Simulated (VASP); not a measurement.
Set up this calculation in VASP 6.6.1, as the native input.

* Task: single point
* Functional: PBE
* Potentials or basis: VASP PAW PBE potentials, release 64 (Bi_d, P)
* Cutoff: 500 eV
* k mesh: 6 × 6 × 6
* Occupations: gaussian, width 0.05 eV
* Spin: no spin polarisation
* Dipole correction: no
* Further INCAR settings: ALGO = Normal; EDIFF = 1e-06; NBANDS = 17

The structure of BiP lies in POSCAR:

```
BiP
1.0
    3.6130579846      0.0000000000      0.0000000000
    0.0000000000      3.6130579846      0.0000000000
    0.0000000000      0.0000000000      3.6130579846
Bi P
1 1
Direct
    0.0000000000      0.0000000000      0.0000000000
    0.5000000000      0.5000000000      0.5000000000
```

The input as run:

INCAR

```
SYSTEM = BiP
PREC     = Accurate       ! precision mode
ENCUT    = 500            ! plane-wave cutoff, eV
EDIFF    = 1E-6           ! SCF threshold, eV
ISMEAR   = 0              ! smearing method
SIGMA    = 0.05           ! smearing width, eV
LREAL    = .False.        ! projectors in reciprocal space
LASPH    = .True.         ! aspherical terms in the spheres
NELM     = 120            ! most SCF steps
ALGO     = Normal         ! electronic algorithm
ISIF     = 2              ! what is computed and relaxed
LWAVE    = .False.        ! write WAVECAR
LCHARG   = .False.        ! write CHGCAR
GGA      = PE             ! functional
NBANDS   = 17             ! bands
GGA_COMPAT= .False.
```

KPOINTS

```
Automatic mesh
0
Gamma
  6 6 6
  0 0 0
```

Potentials or basis: VASP PAW PBE potentials, release 64 (Bi_d, P).

Run with:

```console
$ cat potpaw_PBE.64/Bi_d/POTCAR potpaw_PBE.64/P/POTCAR > POTCAR
$ mpirun -np 1 vasp_std > vasp.out
```

Results of the run:

- Pressure: -1.3 GPa
- Band gap on the k mesh: zero (bands 10 and 11 overlap by 3.14 eV)

Caveat: spin-orbit coupling is left out, which moves the levels of the heavy elements.

Wall time 9 s on 1 thread of Intel Xeon 8481C, on a shared host, peak memory 0.16 GiB.
